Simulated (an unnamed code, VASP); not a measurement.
**YTi in VASP and in the unnamed code**

The input INCAR:

```
SYSTEM = YTi
  PREC = Accurate
  ENCUT = 550
  EDIFF = 1E-6
  ISMEAR = 0
  SIGMA = 0.1
  LREAL = .False.
  LASPH = .True.
  NELM = 300
  ALGO = All
  ISIF = 2
  LWAVE = .False.
  LCHARG = .False.
  GGA = PE
  NBANDS = 44
  GGA_COMPAT = .False.
  ISEARCH = 1
  KPAR = 4
```

File KPOINTS:

```
Automatic mesh
0
Gamma
  6 6 4
  0 0 0
```

POSCAR

```
YTi
1.0
    5.5287614474      0.0000000000      0.0000000000
   -2.7643807237      4.7880478649      0.0000000000
    0.0000000000      0.0000000000      4.4607052587
Y Ti
3 3
Direct
    0.5000000000      0.0000000000      0.0000000000
    0.5000000000      0.5000000000      0.0000000000
    0.0000000000      0.5000000000      0.0000000000
    0.0000000000      0.0000000000      0.0000000000
    0.3333333333      0.6666666667      0.5000000000
    0.6666666667      0.3333333333      0.5000000000
```

Input for the unnamed code:

```yaml
crystal:
  lattice:
    - [5.5287614474, 0.0, 0.0]
    - [-2.7643807237, 4.7880478649, 0.0]
    - [0.0, 0.0, 4.4607052587]
  atoms:
    - { symbol: "Y", position: [0.5, 0.0, 0.0] }
    - { symbol: "Y", position: [0.5, 0.5, 0.0] }
    - { symbol: "Y", position: [0.0, 0.5, 0.0] }
    - { symbol: Ti, position: [0.0, 0.0, 0.0] }
    - { symbol: Ti, position: [0.3333333333, 0.6666666667, 0.5] }
    - { symbol: Ti, position: [0.6666666667, 0.3333333333, 0.5] }
basis:
  ecutwfc: 420
kpoints:
  mp_grid: { grid: [6, 6, 4] }
hamiltonian:
  xc: pbe
scf:
  occupations: { method: gaussian, width: 0.1 }
  lower_state_search: "off"
output:
  forces: true
  stress: true
  eigenvalues: true
```

Alike in both runs: task single point; functional PBE; k mesh 6 × 6 × 4; occupations gaussian, width 0.1 eV; no spin polarisation.

|  | VASP | unnamed code |
| --- | --- | --- |
| version | VASP 6.6.1 | unnamed code |
| potentials or method | VASP PAW PBE potentials, release 64 (Y_sv, Ti_sv) | scalar-relativistic, plane waves, PAW |
| plane-wave cutoff (eV) | 550 | 420 |
| valence electrons in the cell | 69 | 69 |

|  | VASP | unnamed code | unnamed code less VASP |
| --- | --- | --- | --- |
| gap on the k mesh at the Fermi level (eV) | none | none | - |
| pressure (GPa) | 26.2 | 26.3 | +0.12 |
| traceless stress, the component that is largest in VASP (GPa) | -4.35 | -4.35 | -0.004 |

A gap of «none» marks a metal or a gap that the smearing closes. With one functional, cell and mesh, what is left measures potentials, basis and numerics.

Time and hardware:

- unnamed code: 7.5 s of wall time on 1 thread of an Arm Neoverse V1, started by `dft run input.yaml --threads 1 --pin off --max-ram 2560MiB --backend cpu --events-out ev --progress --plain --runs-dir out`.

Each run was timed once on a host shared with other jobs, which can slow it. A time includes anything else that the run computed. The unnamed code was a development build. These times show the scale of the cost.
